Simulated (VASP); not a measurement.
# Ba (I4_1/amd) in VASP: relaxation of cell and atoms with PBEsol

Aim: the relaxation of cell and atoms of Ba with PBEsol.

Everything below comes from runs of VASP 6.6.1. Logs are shortened: lines on timing, memory, paths and dates and some standing lists are left out, and cuts for length are marked.

### 1 The cell of the first run

The structure is tetragonal, space group I4_1/amd (No. 141). Conventional cell: a = 7.834 Å, b = 7.834 Å, c = 4.277 Å, α = 90.00°, β = 90.00°, γ = 90.00°. Within 5.3 Å of Ba (site symmetry -4m2) lie 10 Ba at 4.06 to 5.06 Å.

### 2 Relaxation of cell and atoms, PBEsol

INCAR

```
SYSTEM = Ba
PREC = Accurate
ENCUT = 600
EDIFF = 1E-7
ISMEAR = -1
SIGMA = 0.1
LREAL = .False.
LASPH = .True.
NELM = 80
ALGO = Normal
ISIF = 3
LWAVE = .False.
LCHARG = .False.
GGA = PS
IBRION = 2
NSW = 80
EDIFFG = -0.01
ISYM = 0
```

KPOINTS

```
Automatic mesh
0
Gamma
  8 8 6
  0 0 0
```

POSCAR

```
Ba
1.0
   -3.9169578005      3.9169578005      2.1386589591
    3.9169578005     -3.9169578005      2.1386589591
    3.9169578005      3.9169578005     -2.1386589591
Ba
2
Direct
    0.0000000000      0.0000000000      0.0000000000
    0.7500000000      0.2500000000      0.5000000000
```

Potentials or basis: VASP PAW PBE potentials, release 64 (Ba_sv).

Started as:

```sh
$ cat potpaw_PBE.64/Ba_sv/POTCAR > POTCAR
$ mpirun -np 1 vasp_std > vasp.out
```

OUTCAR:

```text
SYSTEM = Ba
   PREC = Accurate
   ENCUT = 600
   EDIFF = 1E-7
   ISMEAR = -1
   LREAL = .False.
   LASPH = .True.
   NELM = 80
   ISIF = 3
   GGA = PS
   IBRION = 2
   NSW = 80
   EDIFFG = -0.01
   ISYM = 0

 ion  position               nearest neighbor table
   1  0.000  0.000  0.000-   2 4.06   2 4.06   2 4.06   2 4.06
   2  0.750  0.250  0.500-   1 4.06   1 4.06   1 4.06   1 4.06

IMPORTANT INFORMATION: All symmetrisations will be switched off!
NOSYMM: (Re-)initialisation of all symmetry stuff for point group C_1.

----------------------------------------------------------------------------------------

                                     Primitive cell

  volume of cell :     131.2500

  direct lattice vectors                    reciprocal lattice vectors
    -3.916957801  3.916957801  2.138658959     0.000000000  0.127650086  0.233791366
     3.916957801 -3.916957801  2.138658959     0.127650086  0.000000000  0.233791366
     3.916957801  3.916957801 -2.138658959     0.127650086  0.127650086  0.000000000

  length of vectors
     5.937927161  5.937927161  5.937927161     0.266369945  0.266369945  0.180524483

  position of ions in fractional coordinates (direct lattice)
     0.000000000  0.000000000  0.000000000
     0.750000000  0.250000000  0.500000000

  ion indices of the primitive-cell ions
   primitive index   ion index
                 1           1
                 2           2

----------------------------------------------------------------------------------------

 KPOINTS: Automatic mesh

Automatic generation of k-mesh.
 Grid dimensions read from file:
 generate k-points for:    8    8    6

 Generating k-lattice:

  Cartesian coordinates                     Fractional coordinates (reciprocal lattice)
     0.000000000  0.015956261  0.029223921     0.125000000 -0.000000000  0.000000000
     0.015956261  0.000000000  0.029223921    -0.000000000  0.125000000  0.000000000
     0.021275014  0.021275014  0.000000000     0.000000000  0.000000000  0.166666667

  Length of vectors
     0.033296243  0.033296243  0.030087414

  Shift w.r.t. Gamma in fractional coordinates (k-lattice)
     0.000000000  0.000000000  0.000000000

 -----------------------------------------------------------------------------
|                                                                             |
|           W    W    AA    RRRRR   N    N  II  N    N   GGGG   !!!           |
[... 85 lines left out ...]
   EFERMI_NEDOS =   21; number of points for ismear=-14 and -15
   IALGO  =     38    algorithm
   IMIX   =      4    mixing-type and parameters
     AMIX     =   0.40;   BMIX     =  1.00
     AMIX_MAG =   1.60;   BMIX_MAG =  1.00
  volume/ion in A,a.u.               =      65.63       442.86
  Fermi-wavevector in a.u.,A,eV,Ry     =   0.874417  1.652408 10.403074  0.764604
  Thomas-Fermi vector in A             =   1.993945
   LORBIT       =      0    0 simple, 1 ext, 2 COOP (PROOUT), +10 PAW based schemes
   GGA     = PS    functional components
   LHFCALC =     F    Hartree Fock is set to
   AEXX    =    0.0000 exact exchange contribution
   IVDW    =     0    specifies the selected vdW correction
   LEPSILON=     F    determine dielectric tensor
   LRPA    =     F    only Hartree local field effects (RPA)
 conjugate gradient relaxation of ions
 non-spin polarized calculation
  energy-cutoff  :      600.00
  volume of cell :      131.25
 maximum number of plane-waves:      4412
   NGX = 23   NGY = 23   NGZ = 23

--------------------------------------- Ionic step        1  -------------------------------------------

 number of electron      19.9999998 magnetization

 Free energy of the ion-electron system (eV)
  ---------------------------------------------------
  ext. energy  EPLUGINS =         0.00000000
  ---------------------------------------------------
  free energy    TOTEN  =        -3.92513999 eV

  energy without entropy =       -3.83333947  energy(sigma->0) =       -3.87923973

------------------------ aborting loop because EDIFF is reached ----------------------------------------

  FORCE on cell =-STRESS in cart. coord.  units (eV):
  Direction    XX          YY          ZZ          XY          YZ          ZX
  --------------------------------------------------------------------------------------
  -------------------------------------------------------------------------------------
  Total       -0.8127066     -0.8127067     -1.0282319      0.0007219     -0.0017311     -0.0017311
  in kB       -9.9207626     -9.9207641    -12.5516945      0.0088120     -0.0211322     -0.0211313
  external PRESSURE =     -10.7977404 kB  Pullay stress =       0.0000000 kB
[... 203 lines left out ...]
--------------------------------------- Ionic step        7  -------------------------------------------

 number of electron      19.9999999 magnetization

 Free energy of the ion-electron system (eV)
  ---------------------------------------------------
  ext. energy  EPLUGINS =         0.00000000
  ---------------------------------------------------
  free energy    TOTEN  =        -4.00341491 eV

  energy without entropy =       -3.93213672  energy(sigma->0) =       -3.96777582

 E-fermi :   1.9045     XC(G=0):  -7.9204

 val. band max:        1.8684309281   @ k =   0.5000  -0.2500   0.1667
 cond. band min:       1.9106787557   @ k =  -0.3750   0.2500   0.3333
 fundamental gap:      0.0422478277
 Fermi energy:         1.9044969124

 k-point     1 :       0.0000    0.0000    0.0000
  band No.  band energies     occupation
      1     -26.9412      2.00000
      2     -26.7718      2.00000
      3     -12.4285      2.00000
      4     -12.4278      2.00000
      5     -11.7382      2.00000
      6     -11.7284      2.00000
      7     -11.6832      2.00000
      8     -11.6830      2.00000
      9      -0.7667      2.00000
     10       0.9186      1.99990
     11       2.2728      0.04907
     12       2.3177      0.03160
     13       2.9989      0.00004
     14       5.0566      0.00000
[... 377 lines left out ...]
      1     -26.8392      2.00000
      2     -26.7921      2.00000
      3     -12.4359      2.00000
      4     -12.2948      2.00000
      5     -12.2433      2.00000
      6     -12.0828      2.00000
      7     -11.8206      2.00000
      8     -11.7170      2.00000
      9       1.3507      1.99216
     10       1.4994      1.96577
     11       2.2721      0.04940
     12       2.5567      0.00294
     13       3.5577      0.00000
     14       4.1541      0.00000

 [... further k-points ...]
[... 5 lines left out ...]
  --------------------------------------------------------------------------------------
  -------------------------------------------------------------------------------------
  Total        0.0015952      0.0015950     -0.0196021      0.0040646      0.0008988      0.0008988
  in kB        0.0230286      0.0230258     -0.2829769      0.0586770      0.0129755      0.0129744
  external PRESSURE =      -0.0789742 kB  Pullay stress =       0.0000000 kB
[... 17 lines left out ...]
  FREE ENERGIE OF THE ION-ELECTRON SYSTEM (eV)
  ---------------------------------------------------
  free  energy   TOTEN  =        -4.0034149107 eV

  energy  without entropy=       -3.9321367246  energy(sigma->0) =       -3.96777582

 reached required accuracy - stopping structural energy minimisation
```

Run time: 70 min. Hardware: 1 thread of Oxide Virtual Turin-like, shared host; peak memory 0.59 GiB.

What came out:

```yaml
Free_energy: -4.0034 eV
Relaxed_volume: 55.49 Å³/atom
Relaxed_cell: a = 5.621 Å, b = 5.621 Å, c = 5.624 Å, α = 97.37°, β = 97.37°, γ = 138.02°
Space_group_after_relaxing_to_0.1_Å: I4_1/amd (No. 141)
Energy_gained_by_relaxing: 39.1 meV/atom
Ionic_steps: 7
Pressure_after_relaxing: 0.0 GPa
Band_gap_on_the_k_mesh: zero (bands 10 and 11 overlap by 0.28 eV)
```

The path:
```tsv
step	energy change (eV)	largest force (eV/Å)	pressure (GPa)	volume (Å³)
1	0.0000	0.0004	-1.08	131.25
2	-0.0478	0.0001	-0.74	123.03
3	-0.0768	0.0003	-0.17	113.26
4	-0.0780	0.0003	0.01	110.82
5	-0.0780	0.0003	-0.02	111.20
6	-0.0782	0.0002	-0.01	111.09
7	-0.0783	0.0001	-0.01	110.98
```

Final structure:
```cif
data_structure
_symmetry_space_group_name_H-M 'P 1'
_symmetry_Int_Tables_number 1
_cell_length_a 5.6212
_cell_length_b 5.6212
_cell_length_c 5.6241
_cell_angle_alpha 97.374
_cell_angle_beta 97.374
_cell_angle_gamma 138.016
_cell_volume 110.98
loop_
_atom_site_label
_atom_site_type_symbol
_atom_site_fract_x
_atom_site_fract_y
_atom_site_fract_z
_atom_site_occupancy
Ba1 Ba 0.00000 0.00000 0.00000 1
Ba2 Ba 0.75000 0.25000 0.50000 1
```

Caveat: the volume moved by over 15 % at a fixed basis, so the end points are rough; the PAW data sets were made with another functional, which shifts forces and pressure a little; spin-orbit coupling is left out, which moves the levels of the heavy elements.

The gap in the log of VASP goes by the Fermi energy; the results here count the filled bands.